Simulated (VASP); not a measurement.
# WS2 in VASP: a series of runs, part 2 of 2

VASP 6.6.1. Earlier steps stand in the parts before.

## Step 3: Single point, PBEsol

The input, INCAR:

```
PREC = Accurate ; ENCUT = 520
EDIFF = 1E-6 ; ISMEAR = 0
SIGMA = 0.01 ; LREAL = F
LASPH = T ; NELM = 60
ALGO = Normal ; ISIF = 2
LWAVE = F ; LCHARG = T
GGA = PS ; LELF = T
LVHAR = T ; NBANDS = 49
```

The input, KPOINTS:

```
Automatic mesh
0
Gamma
  12 12 1
```

The input, POSCAR:

```
WS2
1.0
    3.1829541699      0.0000000000      0.0000000000
   -1.5914770850      2.7565191702      0.0000000000
    0.0000000000      0.0000000000     28.5322178600
W S
3 6
Direct
    0.6666666667      0.3333333333      0.6592864300
    0.3333333333      0.6666666667      0.8855337800
    0.3333333333      0.6666666667      0.4343616800
    0.6666666667      0.3333333333      0.9401857300
    0.6666666667      0.3333333333      0.4890304200
    0.3333333333      0.6666666667      0.7139522100
    0.6666666667      0.3333333333      0.8308482800
    0.6666666667      0.3333333333      0.3797102500
    0.3333333333      0.6666666667      0.6046252100
```

Potentials or basis: VASP PAW PBE potentials, release 64 (W_sv, S).

Launch:

```bash
$ cat potpaw_PBE.64/W_sv/POTCAR potpaw_PBE.64/S/POTCAR > POTCAR
$ mpirun -np 1 vasp_std > vasp.out
```

OUTCAR:

```text
PREC = Accurate
   ENCUT = 520
   EDIFF = 1E-6
   ISMEAR = 0
   LREAL = F
   LASPH = T
   NELM = 60
   ISIF = 2
   GGA = PS

 ion  position               nearest neighbor table
   1  0.667  0.333  0.659-   9 2.41   9 2.41   9 2.41   6 2.41   6 2.41   6 2.41
   2  0.333  0.667  0.886-   4 2.41   4 2.41   4 2.41   7 2.41   7 2.41   7 2.41
   3  0.333  0.667  0.434-   8 2.41   8 2.41   8 2.41   5 2.41   5 2.41   5 2.41
   4  0.667  0.333  0.940-   2 2.41   2 2.41   2 2.41
   5  0.667  0.333  0.489-   3 2.41   3 2.41   3 2.41
   6  0.333  0.667  0.714-   1 2.41   1 2.41   1 2.41
   7  0.667  0.333  0.831-   2 2.41   2 2.41   2 2.41
   8  0.667  0.333  0.380-   3 2.41   3 2.41   3 2.41
   9  0.333  0.667  0.605-   1 2.41   1 2.41   1 2.41

  LATTYP: Found a hexagonal cell.
 ALAT       =     3.1829541699
 C/A-ratio  =     8.9640680754

  Lattice vectors:

 A1 = (   3.1829541699,   0.0000000000,   0.0000000000)
 A2 = (  -1.5914770850,   2.7565191702,   0.0000000000)
 A3 = (   0.0000000000,   0.0000000000,  28.5322178600)

Analysis of symmetry for initial positions (statically):
=====================================================================
 Subroutine PRICEL returns:
 Original cell was already a primitive cell.

 Routine SETGRP: Setting up the symmetry group for a
 hexagonal supercell.

 Subroutine GETGRP returns: Found  6 space group operations
 (whereof  6 operations were pure point group operations)
 out of a pool of 24 trial point group operations.

The static configuration has the point symmetry C_3v.

Analysis of symmetry for dynamics (positions and initial velocities):
=====================================================================
 Subroutine PRICEL returns:
 Original cell was already a primitive cell.

[... 137 lines left out ...]
  Fermi-wavevector in a.u.,A,eV,Ry     =   1.109849  2.097311 16.759190  1.231766
  Thomas-Fermi vector in A             =   2.246394
   LORBIT       =      0    0 simple, 1 ext, 2 COOP (PROOUT), +10 PAW based schemes
   GGA     = PS    functional components
   LHFCALC =     F    Hartree Fock is set to
   AEXX    =    0.0000 exact exchange contribution
   IVDW    =     0    specifies the selected vdW correction
   LEPSILON=     F    determine dielectric tensor
   LRPA    =     F    only Hartree local field effects (RPA)
 non-spin polarized calculation
 Gauss-broadening in eV      SIGMA  =   0.01
  energy-cutoff  :      520.00
  volume of cell :      250.34
 maximum number of plane-waves:      6780
 NGX is ok and might be reduce to    24

 number of electron      78.0000002 magnetization

 Free energy of the ion-electron system (eV)
  ---------------------------------------------------
  ext. energy  EPLUGINS =         0.00000000
  ---------------------------------------------------
  free energy    TOTEN  =       -75.76098399 eV

  energy without entropy =      -75.76098399  energy(sigma->0) =      -75.76098399

 E-fermi :   2.7890     XC(G=0):  -7.5414

 val. band max:        2.6599783919   @ k =   0.0000   0.0000   0.0000
 cond. band min:       3.9978268035   @ k =   0.3333   0.3333   0.0000
 fundamental gap:      1.3378484116
 Fermi energy:         2.7889650554

 k-point     1 :       0.0000    0.0000    0.0000
  band No.  band energies     occupation
      1     -71.7411      2.00000
      2     -71.7401      2.00000
      3     -71.7400      2.00000
      4     -35.9875      2.00000
      5     -35.9865      2.00000
      6     -35.9863      2.00000
[... 977 lines left out ...]
     48       6.2831      0.00000
     49       7.7011      0.00000

------------------------ aborting loop because EDIFF is reached ----------------------------------------

  FORCE on cell =-STRESS in cart. coord.  units (eV):
  Direction    XX          YY          ZZ          XY          YZ          ZX
  --------------------------------------------------------------------------------------
  -------------------------------------------------------------------------------------
  Total       -3.7220468     -3.7220468     -1.0739260      0.0000000      0.0000000     -0.0000000
  in kB      -23.8213010    -23.8213010     -6.8731844      0.0000000      0.0000000     -0.0000000
  external PRESSURE =     -18.1719288 kB  Pullay stress =       0.0000000 kB

 VOLUME and BASIS-vectors are now :
 -----------------------------------------------------------------------------
  energy-cutoff  :      520.00
  volume of cell :      250.34
      direct lattice vectors                 reciprocal lattice vectors
     3.182954170  0.000000000  0.000000000     0.314173547  0.181388182  0.000000000
    -1.591477085  2.756519170  0.000000000     0.000000000  0.362776363  0.000000000
     0.000000000  0.000000000 28.532217860     0.000000000  0.000000000  0.035048099

 POSITION                                       TOTAL-FORCE (eV/Angst)
 -----------------------------------------------------------------------------------
      1.59148      0.91884     18.81090         0.000000     -0.000000      0.003892
     -0.00000      1.83768     25.26624         0.000000      0.000000     -0.002484
     -0.00000      1.83768     12.39330        -0.000000      0.000000     -0.006724
      1.59148      0.91884     26.82558         0.000000      0.000000     -0.100170
      1.59148      0.91884     13.95312        -0.000000      0.000000     -0.081570
     -0.00000      1.83768     20.37064         0.000000      0.000000     -0.079679
      1.59148      0.91884     23.70594        -0.000000     -0.000000      0.088549
      1.59148      0.91884     10.83398        -0.000000      0.000000      0.098963
     -0.00000      1.83768     17.25130         0.000000     -0.000000      0.079224
 -----------------------------------------------------------------------------------
    total drift:                                0.000000      0.000000     -0.000316

  FREE ENERGIE OF THE ION-ELECTRON SYSTEM (eV)
  ---------------------------------------------------
  free  energy   TOTEN  =       -75.7609839936 eV

  energy  without entropy=      -75.7609839936  energy(sigma->0) =      -75.76098399
```

stdout:

```text
POSCAR found type information on POSCAR W S
 POSCAR found :  2 types and       9 ions
 scaLAPACK will be used
 -----------------------------------------------------------------------------
|                                                                             |
|                                                                             |
|     You enforced a specific xc type in the INCAR file but a different       |
|     I HOPE YOU KNOW WHAT YOU ARE DOING!                                     |
|                                                                             |
 -----------------------------------------------------------------------------

 LDA part: xc-table for (Slater+PW92), standard interpolation
 POSCAR, INCAR and KPOINTS ok, starting setup
 FFT: planning ... GRIDC
 FFT: planning ... GRID_SOFT
 FFT: planning ... GRID
 WAVECAR not read
 entering main loop
```

Run time: 11 min. Hardware: 1 thread of Intel Xeon 8259CL, shared host; peak memory 0.45 GiB.

What came out:

| Item | Value |
| --- | --- |
| Free energy | -75.7610 eV |
| Largest force | 0.100 eV/Å |
| Band gap on the k mesh | 1.34 eV (least direct gap 1.75 eV) |

Forces on the atoms (eV/Å):
```
W    0.000  0.000  0.004
W    0.000  0.000 -0.002
W    0.000  0.000 -0.007
S    0.000  0.000 -0.100
S    0.000  0.000 -0.082
S    0.000  0.000 -0.080
S    0.000  0.000  0.089
S    0.000  0.000  0.099
S    0.000  0.000  0.079
```

Levels at points of the mesh, in eV from the valence-band top:
```
           k point  band 35  band 36  band 37  band 38  band 39  band 40  band 41  band 42  band 43  band 44
(0.00, 0.00, 0.00)    -2.08    -1.91    -0.70    -0.30     0.00     2.45     2.45     2.45     2.45     2.45
(0.50, 0.00, 0.00)    -1.72    -1.68    -1.43    -1.38    -1.35     2.39     2.40     2.41     2.79     2.86
```

Caveat: there is no dipole correction, which matters where the two faces differ; the PAW data sets were made with another functional, which shifts forces and pressure a little; spin-orbit coupling is left out, which moves the levels of the heavy elements.

## Step 4: Single point, PBEsol

The input, INCAR:

```
SYSTEM = WS2
PREC     = Accurate       ! precision mode
ENCUT    = 520            ! plane-wave cutoff, eV
EDIFF    = 1E-6           ! SCF threshold, eV
ISMEAR   = 1              ! smearing method
SIGMA    = 0.14           ! smearing width, eV
LREAL    = .FALSE.        ! projectors in reciprocal space
LASPH    = .TRUE.         ! aspherical terms in the spheres
NELM     = 60             ! most SCF steps
ALGO     = Normal         ! electronic algorithm
ISIF     = 2              ! what is computed and relaxed
LWAVE    = .FALSE.        ! write WAVECAR
LCHARG   = .FALSE.        ! write CHGCAR
GGA      = PS             ! functional
NBANDS   = 49             ! bands
```

The input, KPOINTS:

```
regular mesh
0
G
  12 12 1
  0 0 0
```

POSCAR is that of step 3.

Potentials or basis: VASP PAW PBE potentials, release 64 (W_sv, S).

Launch:

```bash
$ cat potpaw_PBE.64/W_sv/POTCAR potpaw_PBE.64/S/POTCAR > POTCAR
$ mpirun -np 1 vasp_std > vasp.out
```

OUTCAR:

```text
SYSTEM = WS2
   PREC = Accurate
   ENCUT = 520
   EDIFF = 1E-6
   ISMEAR = 1
   LREAL = .FALSE.
   LASPH = .TRUE.
   NELM = 60
   ISIF = 2
   GGA = PS

 ion  position               nearest neighbor table
   1  0.667  0.333  0.659-   9 2.41   9 2.41   9 2.41   6 2.41   6 2.41   6 2.41
   2  0.333  0.667  0.886-   4 2.41   4 2.41   4 2.41   7 2.41   7 2.41   7 2.41
   3  0.333  0.667  0.434-   8 2.41   8 2.41   8 2.41   5 2.41   5 2.41   5 2.41
   4  0.667  0.333  0.940-   2 2.41   2 2.41   2 2.41
   5  0.667  0.333  0.489-   3 2.41   3 2.41   3 2.41
   6  0.333  0.667  0.714-   1 2.41   1 2.41   1 2.41
   7  0.667  0.333  0.831-   2 2.41   2 2.41   2 2.41
   8  0.667  0.333  0.380-   3 2.41   3 2.41   3 2.41
   9  0.333  0.667  0.605-   1 2.41   1 2.41   1 2.41

  LATTYP: Found a hexagonal cell.
 ALAT       =     3.1829541699
 C/A-ratio  =     8.9640680754

  Lattice vectors:

 A1 = (   3.1829541699,   0.0000000000,   0.0000000000)
 A2 = (  -1.5914770850,   2.7565191702,   0.0000000000)
 A3 = (   0.0000000000,   0.0000000000,  28.5322178600)

Analysis of symmetry for initial positions (statically):
=====================================================================
 Subroutine PRICEL returns:
 Original cell was already a primitive cell.

 Routine SETGRP: Setting up the symmetry group for a
 hexagonal supercell.

 Subroutine GETGRP returns: Found  6 space group operations
 (whereof  6 operations were pure point group operations)
 out of a pool of 24 trial point group operations.

The static configuration has the point symmetry C_3v.

Analysis of symmetry for dynamics (positions and initial velocities):
=====================================================================
 Subroutine PRICEL returns:
 Original cell was already a primitive cell.

 Routine SETGRP: Setting up the symmetry group for a
 hexagonal supercell.

 Subroutine GETGRP returns: Found  6 space group operations
 (whereof  6 operations were pure point group operations)
 out of a pool of 24 trial point group operations.

The dynamic configuration has the point symmetry C_3v.

 Subroutine INISYM returns: Found  6 space group operations
 (whereof  6 operations are pure point group operations),
 and found     1 'primitive' translations

----------------------------------------------------------------------------------------

                                     Primitive cell

  volume of cell :     250.3381

  direct lattice vectors                    reciprocal lattice vectors
     3.182954170  0.000000000  0.000000000     0.314173547  0.181388182  0.000000000
    -1.591477085  2.756519170  0.000000000     0.000000000  0.362776363  0.000000000
     0.000000000  0.000000000 28.532217860     0.000000000  0.000000000  0.035048099

  length of vectors
     3.182954170  3.182954170 28.532217860     0.362776363  0.362776363  0.035048099

  position of ions in fractional coordinates (direct lattice)
     0.666666667  0.333333333  0.659286430
     0.333333333  0.666666667  0.885533780
     0.333333333  0.666666667  0.434361680
     0.666666667  0.333333333  0.940185730
     0.666666667  0.333333333  0.489030420
[... 39 lines left out ...]
 ===========================================

 Found     19 irreducible k-points:

 Following reciprocal coordinates:
            Coordinates               Weight
  0.000000  0.000000  0.000000      1.000000
  0.083333  0.000000  0.000000      6.000000
  0.166667  0.000000  0.000000      6.000000
  0.250000  0.000000  0.000000      6.000000
  0.333333  0.000000  0.000000      6.000000
  0.416667  0.000000  0.000000      6.000000
[... 11 lines left out ...]
  0.333333  0.250000  0.000000     12.000000
  0.333333  0.333333  0.000000      2.000000
   k-points           NKPTS =     19   k-points in BZ     NKDIM =     19   number of bands    NBANDS=     49
   number of dos      NEDOS =    301   number of ions     NIONS =      9
   total plane-waves  NPLWV = 124416
   dimension x,y,z NGX =    24 NGY =   24 NGZ =  216
   dimension x,y,z NGXF=    48 NGYF=   48 NGZF=  432
   ions per type =               3   6
   NGX,Y,Z   is equivalent  to a cutoff of  12.54, 12.54, 12.59 a.u.
   NGXF,Y,Z  is equivalent  to a cutoff of  25.07, 25.07, 25.17 a.u.
 SYSTEM =  WS2
   PREC   = accura    normal or accurate (medium, high low for compatibility)
   ISTART =      0    job   : 0-new  1-cont  2-samecut
   ICHARG =      2    charge: 1-file 2-atom 10-const
   ISPIN  =      1    spin polarized calculation?
   LNONCOLLINEAR =      F non collinear calculations
   LSORBIT =      F    spin-orbit coupling
   LASPH  =      T    aspherical Exc in radial PAW
   ENCUT  =  520.0 eV  38.22 Ry    6.18 a.u.   5.92  5.92 53.05*2*pi/ulx,y,z
   NELM   =     60;   NELMIN=  2; NELMDL= -5     # of ELM steps
   EDIFF  = 0.1E-05   stopping-criterion for ELM
   LREAL  =      F    real-space projection
[... 7 lines left out ...]
   TEBEG  =    0.0;   TEEND  =   0.0 temperature during run
   PSTRESS=    0.0 pullay stress
   NELECT =      78.0000    total number of electrons
   NUPDOWN=      -1.0000    fix difference up-down
   EMIN   =  10.00;   EMAX   =-10.00  energy-range for DOS
   EFERMI =   0.00;   METHOD = LEGACY
   ISMEAR =     1;   SIGMA  =   0.14  broadening in eV -4-tet -1-fermi 0-gaus
   EFERMI_NEDOS =   21; number of points for ismear=-14 and -15
   IALGO  =     38    algorithm
   IMIX   =      4    mixing-type and parameters
     AMIX     =   0.40;   BMIX     =  1.00
     AMIX_MAG =   1.60;   BMIX_MAG =  1.00
  volume/ion in A,a.u.               =      27.82       187.71
  Fermi-wavevector in a.u.,A,eV,Ry     =   1.109849  2.097311 16.759190  1.231766
  Thomas-Fermi vector in A             =   2.246394
   LORBIT       =      0    0 simple, 1 ext, 2 COOP (PROOUT), +10 PAW based schemes
   GGA     = PS    functional components
   LHFCALC =     F    Hartree Fock is set to
   AEXX    =    0.0000 exact exchange contribution
   IVDW    =     0    specifies the selected vdW correction
   LEPSILON=     F    determine dielectric tensor
   LRPA    =     F    only Hartree local field effects (RPA)
 non-spin polarized calculation
 Methfessel and Paxton  Order N= 1 SIGMA  =   0.14
  energy-cutoff  :      520.00
  volume of cell :      250.34
 maximum number of plane-waves:      6780
 NGX is ok and might be reduce to    24

 number of electron      78.0000002 magnetization

 Free energy of the ion-electron system (eV)
  ---------------------------------------------------
  ext. energy  EPLUGINS =         0.00000000
  ---------------------------------------------------
  free energy    TOTEN  =       -75.76087795 eV

  energy without entropy =      -75.76127686  energy(sigma->0) =      -75.76101092

 E-fermi :   2.7292     XC(G=0):  -7.5413

 val. band max:        2.6599794341   @ k =   0.0000   0.0000   0.0000
 cond. band min:       3.9978420838   @ k =   0.3333   0.3333   0.0000
 fundamental gap:      1.3378626497
 Fermi energy:         2.7292150368

 k-point     1 :       0.0000    0.0000    0.0000
  band No.  band energies     occupation
      1     -71.7411      2.00000
      2     -71.7401      2.00000
      3     -71.7400      2.00000
      4     -35.9876      2.00000
      5     -35.9865      2.00000
      6     -35.9863      2.00000
[... 977 lines left out ...]
     48       6.2831      0.00000
     49       7.7012      0.00000

------------------------ aborting loop because EDIFF is reached ----------------------------------------

  FORCE on cell =-STRESS in cart. coord.  units (eV):
  Direction    XX          YY          ZZ          XY          YZ          ZX
  --------------------------------------------------------------------------------------
  -------------------------------------------------------------------------------------
  Total       -3.7211919     -3.7211919     -1.0764696      0.0000000     -0.0000000     -0.0000000
  in kB      -23.8158294    -23.8158294     -6.8894639      0.0000000     -0.0000000     -0.0000000
  external PRESSURE =     -18.1737076 kB  Pullay stress =       0.0000000 kB

 VOLUME and BASIS-vectors are now :
 -----------------------------------------------------------------------------
  energy-cutoff  :      520.00
  volume of cell :      250.34
      direct lattice vectors                 reciprocal lattice vectors
     3.182954170  0.000000000  0.000000000     0.314173547  0.181388182  0.000000000
    -1.591477085  2.756519170  0.000000000     0.000000000  0.362776363  0.000000000
     0.000000000  0.000000000 28.532217860     0.000000000  0.000000000  0.035048099

 POSITION                                       TOTAL-FORCE (eV/Angst)
 -----------------------------------------------------------------------------------
      1.59148      0.91884     18.81090         0.000000      0.000000      0.003871
     -0.00000      1.83768     25.26624        -0.000000     -0.000000     -0.002607
     -0.00000      1.83768     12.39330        -0.000000      0.000000     -0.006582
      1.59148      0.91884     26.82558        -0.000000     -0.000000     -0.100217
      1.59148      0.91884     13.95312         0.000000     -0.000000     -0.081643
     -0.00000      1.83768     20.37064        -0.000000     -0.000000     -0.079890
      1.59148      0.91884     23.70594         0.000000     -0.000000      0.088611
      1.59148      0.91884     10.83398         0.000000     -0.000000      0.099018
     -0.00000      1.83768     17.25130        -0.000000     -0.000000      0.079439
 -----------------------------------------------------------------------------------
    total drift:                                0.000000      0.000000     -0.000316

  FREE ENERGIE OF THE ION-ELECTRON SYSTEM (eV)
  ---------------------------------------------------
  free  energy   TOTEN  =       -75.7608779533 eV

  energy  without entropy=      -75.7612768648  energy(sigma->0) =      -75.76101092
```

Run time: 4 min. Hardware: 1 thread of Intel Xeon Platinum 8488C (Sapphire Rapids), shared host; peak memory 0.43 GiB.

What came out:

- Free energy: -75.7609 eV
- Largest force: 0.100 eV/Å
- Band gap on the k mesh: 1.34 eV (least direct gap 1.75 eV)

Forces on the atoms (eV/Å):
```
W    0.000  0.000  0.004
W    0.000  0.000 -0.003
W    0.000  0.000 -0.007
S    0.000  0.000 -0.100
S    0.000  0.000 -0.082
S    0.000  0.000 -0.080
S    0.000  0.000  0.089
S    0.000  0.000  0.099
S    0.000  0.000  0.079
```

Caveat: there is no dipole correction, which matters where the two faces differ; the PAW data sets were made with another functional, which shifts forces and pressure a little; spin-orbit coupling is left out, which moves the levels of the heavy elements.

## Step 5: Overview

```csv
smearing,gap on the mesh (eV),largest force (eV/Å)
tetrahedron,1.34,0.10
gaussian 0.01 eV,1.34,0.10
methfessel-paxton 0.14 eV,1.34,0.10
```

Alike in all rows: task single point; level PBEsol; potentials or basis VASP PAW PBE potentials, release 64 (W_sv, S); no spin polarisation; cell as given; k mesh 12 × 12 × 1; cutoff (eV) 520.

Caveats: there is no dipole correction, which matters where the two faces differ; the PAW data sets were made with another functional, which shifts forces and pressure a little; spin-orbit coupling is left out, which moves the levels of the heavy elements.

Total energies depend on the potentials used, so only differences within one code and one set of settings carry meaning.
